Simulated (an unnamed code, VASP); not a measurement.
## Two plane-wave programs on SnSO

The input INCAR:

```
  ALGO = Normal
  DIPOL = 0.5 0.5 0.309
  EDIFF = 1E-6
  ENCUT = 520
  GGA = PE
  IDIPOL = 3
  ISIF = 2
  ISMEAR = 0
  LASPH = T
  LCHARG = F
  LDIPOL = T
  LREAL = F
  LWAVE = F
  NBANDS = 20
  NELM = 60
  PREC = Accurate
  SIGMA = 0.01
```

File KPOINTS:

```
k-points
0
Gamma
  6 6 1
```

File POSCAR:

```
SnSO
1.0
    3.4272658752      0.0000000000      0.0000000000
   -1.7136329376      2.9680993135      0.0000000000
    0.0000000000      0.0000000000     29.1107887816
Sn O S
1 1 1
Direct
    0.0000000000      0.0000000000      0.3160354285
    0.3333333333      0.6666666667      0.3476726641
    0.6666666667      0.3333333333      0.2637830929
```

Input for the unnamed code:

```yaml
crystal:
  lattice:
    - [3.4272658752, 0.0, 0.0]
    - [-1.7136329376, 2.9680993135, 0.0]
    - [0.0, 0.0, 29.1107887816]
  atoms:
    - { symbol: Sn, position: [0.0, 0.0, 0.3160354285] }
    - { symbol: O, position: [0.3333333333, 0.6666666667, 0.3476726641] }
    - { symbol: S, position: [0.6666666667, 0.3333333333, 0.2637830929] }
  periodic: [true, true, false]
kpoints:
  mp_grid: { grid: [6, 6, 1] }
hamiltonian:
  xc: pbe
scf:
  occupations: { method: fixed }
output:
  optics:
    e_range: [0, 12]
    de: 0.05
    sigma: 0.1
    bands: { spectra_wanted_up_to: 12 }
```

Alike in both runs: task single point; functional PBE; k mesh 6 × 6 × 1; no spin polarisation.

```csv
,VASP,unnamed code
version,VASP 6.6.1,unnamed code
potentials or method,"VASP PAW PBE potentials, release 64 (Sn_d, O, S)","plane waves, PAW"
plane-wave cutoff (eV),520,420
occupations,"gaussian, width 0.01 eV",fixed
valence electrons in the cell,26,26
```

```tsv
	VASP	unnamed code	unnamed code less VASP
gap on the k mesh at the Fermi level (eV)	0.88	0.90	+0.023
```

Run times:

|  | unnamed code | VASP |
| --- | --- | --- |
| wall time | 14 s | not given |
| run on | 2 threads | 1 core |
| processor | AMD EPYC 7R13 (Zen 3) | Intel Xeon Platinum 8375C (Ice Lake) |
| launch command | `dft run input.yaml --threads 2 --pin off --max-ram 20275MiB --backend cpu --events-out ev --progress --plain --runs-dir out` | `mpirun -np 1 vasp_std > vasp.out` |

Each time is that of a single run on a shared host, so it is rough. A time includes anything else that the run computed. The unnamed code was a development build.
